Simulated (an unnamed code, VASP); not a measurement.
# Two plane-wave programs on Cu

File INCAR:

```
SYSTEM = Cu
PREC = Accurate ; ENCUT = 520
EDIFF = 1E-6 ; ISMEAR = 0
SIGMA = 0.1 ; LREAL = Auto
LASPH = .True. ; NELM = 60
ALGO = Fast ; ISIF = 2
LWAVE = .False. ; LCHARG = .False.
GGA = PE ; NBANDS = 168
```

Contents of KPOINTS:

```
Automatic mesh
0
Gamma
  4 4 4
  0 0 0
```

File POSCAR:

```
Cu
1.0
   -5.4447042152      5.4447042152      0.0000000000
   -5.4447042152      0.0000000000      5.4447042152
    0.0000000000      5.4447042152      5.4447042152
Cu
27
Direct
    0.0000000000      0.0000000000      0.0000000000
    0.3333333333      0.0000000000      0.0000000000
    0.0000000000      0.3333333333      0.0000000000
    0.0000000000      0.0000000000      0.3333333333
    0.6666666667      0.0000000000      0.0000000000
    0.3333333333      0.3333333333      0.0000000000
    0.3333333333      0.0000000000      0.3333333333
    0.0000000000      0.6666666667      0.0000000000
    0.0000000000      0.3333333333      0.3333333333
    0.0000000000      0.0000000000      0.6666666667
    0.6666666667      0.3333333333      0.0000000000
    0.6666666667      0.0000000000      0.3333333333
    0.3333333333      0.6666666667      0.0000000000
    0.3333333333      0.3333333333      0.3333333333
    0.3333333333      0.0000000000      0.6666666667
    0.0000000000      0.6666666667      0.3333333333
    0.0000000000      0.3333333333      0.6666666667
    0.6666666667      0.6666666667      0.0000000000
    0.6666666667      0.3333333333      0.3333333333
    0.6666666667      0.0000000000      0.6666666667
    0.3333333333      0.6666666667      0.3333333333
    0.3333333333      0.3333333333      0.6666666667
    0.0000000000      0.6666666667      0.6666666667
    0.6666666667      0.6666666667      0.3333333333
    0.6666666667      0.3333333333      0.6666666667
    0.3333333333      0.6666666667      0.6666666667
    0.6666666667      0.6666666667      0.6666666667
```

Input for the unnamed code:

```yaml
crystal:
  lattice:
    - [-5.4447042152, 5.4447042152, 0.0]
    - [-5.4447042152, 0.0, 5.4447042152]
    - [0.0, 5.4447042152, 5.4447042152]
  atoms:
    - { symbol: Cu, position: [0.0, 0.0, 0.0] }
    - { symbol: Cu, position: [0.3333333333, 0.0, 0.0] }
    - { symbol: Cu, position: [0.0, 0.3333333333, 0.0] }
    - { symbol: Cu, position: [0.0, 0.0, 0.3333333333] }
    - { symbol: Cu, position: [0.6666666667, 0.0, 0.0] }
    - { symbol: Cu, position: [0.3333333333, 0.3333333333, 0.0] }
    - { symbol: Cu, position: [0.3333333333, 0.0, 0.3333333333] }
    - { symbol: Cu, position: [0.0, 0.6666666667, 0.0] }
    - { symbol: Cu, position: [0.0, 0.3333333333, 0.3333333333] }
    - { symbol: Cu, position: [0.0, 0.0, 0.6666666667] }
    - { symbol: Cu, position: [0.6666666667, 0.3333333333, 0.0] }
    - { symbol: Cu, position: [0.6666666667, 0.0, 0.3333333333] }
    - { symbol: Cu, position: [0.3333333333, 0.6666666667, 0.0] }
    - { symbol: Cu, position: [0.3333333333, 0.3333333333, 0.3333333333] }
    - { symbol: Cu, position: [0.3333333333, 0.0, 0.6666666667] }
    - { symbol: Cu, position: [0.0, 0.6666666667, 0.3333333333] }
    - { symbol: Cu, position: [0.0, 0.3333333333, 0.6666666667] }
    - { symbol: Cu, position: [0.6666666667, 0.6666666667, 0.0] }
    - { symbol: Cu, position: [0.6666666667, 0.3333333333, 0.3333333333] }
    - { symbol: Cu, position: [0.6666666667, 0.0, 0.6666666667] }
    - { symbol: Cu, position: [0.3333333333, 0.6666666667, 0.3333333333] }
    - { symbol: Cu, position: [0.3333333333, 0.3333333333, 0.6666666667] }
    - { symbol: Cu, position: [0.0, 0.6666666667, 0.6666666667] }
    - { symbol: Cu, position: [0.6666666667, 0.6666666667, 0.3333333333] }
    - { symbol: Cu, position: [0.6666666667, 0.3333333333, 0.6666666667] }
    - { symbol: Cu, position: [0.3333333333, 0.6666666667, 0.6666666667] }
    - { symbol: Cu, position: [0.6666666667, 0.6666666667, 0.6666666667] }
basis:
  ecutwfc: 420
  xc_grid: 2
kpoints:
  mp_grid: { grid: [4, 4, 4], shift: [0.0, 0.0, 0.0] }
hamiltonian:
  xc: pbe
scf:
  occupations: { method: gaussian, width: 0.1 }
output:
  forces: true
  stress: true
  eigenvalues: true
  write_density: true
  write_potential: true
  elf: true
  volumetric_format: npy
```

Alike in both runs: task single point; functional PBE; k mesh 4 × 4 × 4; occupations gaussian, width 0.1 eV; no spin polarisation.

|  | VASP | unnamed code |
| --- | --- | --- |
| version | VASP 6.6.1 | unnamed code |
| potentials or method | VASP PAW PBE potentials, release 64 (Cu) | scalar-relativistic, plane waves, PAW |
| plane-wave cutoff (eV) | 520 | 420 |
| valence electrons in the cell | 297 | 513 |

```tsv
	VASP	unnamed code	unnamed code less VASP
gap on the k mesh at the Fermi level (eV)	none	none	-
pressure (GPa)	0.4	-0.1	-0.49
```

A gap of «none» marks a metal or a gap that the smearing closes. With one functional, cell and mesh, what is left measures potentials, basis and numerics. VASP's potentials hold 297 valence electrons a cell and the unnamed code's 513, so a difference there can come from the potentials and not from the codes.

How long it took:

|  | unnamed code | VASP |
| --- | --- | --- |
| wall time | 20 s | not given |
| run on | 4 threads | 1 core |
| processor | Intel Xeon at 2.7 GHz | Intel Xeon 8259CL |
| launch command | `dft run input.yaml --threads 4 --pin off --max-ram 8192MiB --backend cpu --events-out ev --progress --plain --runs-dir out` | `mpirun -np 1 vasp_std > vasp.out` |

Each run was timed once on a host shared with other jobs, which can slow it. A time includes anything else that the run computed. The unnamed code was a development build.
